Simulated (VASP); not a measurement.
Set up this calculation in VASP 6.6.1, as the native input.

```yaml
Task: single point
Functional: PBE
Potentials_or_basis: VASP PAW PBE potentials, release 64 (Fe)
Cutoff: 520 eV
k_mesh: 14 × 14 × 7
Occupations: fermi-dirac, width 0.1 eV
Spin: collinear spin, ferromagnetic start
Starting_moments: "[2.69, 2.69] μB"
Dipole_correction: no
Further_INCAR_settings: ALGO = Normal; EDIFF = 1e-07; NBANDS = 19
```

The structure of Fe lies in POSCAR:

```
Fe
1.0
    0.0000000000      1.7955000000      1.7955000000
    1.7955000000      0.0000000000      1.7955000000
    3.5910000000      3.5910000000      0.0000000000
Fe
2
Direct
    0.0000000000      0.0000000000      0.0000000000
    0.0000000000      0.0000000000      0.5000000000
```

This isn't the form of Fe at room conditions, which is bcc.

One way to write it, as run:

INCAR

```
SYSTEM = Fe
  PREC = Accurate
  ENCUT = 520
  EDIFF = 1E-7
  ISMEAR = -1
  SIGMA = 0.1
  LREAL = .False.
  LASPH = .True.
  NELM = 150
  ALGO = Normal
  ISIF = 2
  LWAVE = .False.
  LCHARG = .False.
  ISPIN = 2
  MAGMOM = 2.69 2.69
  LORBIT = 11
  LMAXMIX = 4
  GGA = PE
  NBANDS = 19
```

KPOINTS

```
Automatic mesh
0
Gamma
  14 14 7
  0 0 0
```

Potentials or basis: VASP PAW PBE potentials, release 64 (Fe).

Run with:

```bash
$ cat potpaw_PBE.64/Fe/POTCAR > POTCAR
$ mpirun -np 1 vasp_std > vasp.out
```

It gave:

- Pressure: 4.7 GPa
- Net moment: 4.88 μB per cell
- Site moments: Fe +2.43 μB
- Valence electrons inside the program's atomic spheres: Fe 7.23

Caveat: the cell stands under pressure.

It took 2.8 min on 1 thread of AMD EPYC 9R45 96-Core Processor (Zen 5), on a shared host, peak memory 0.19 GiB.
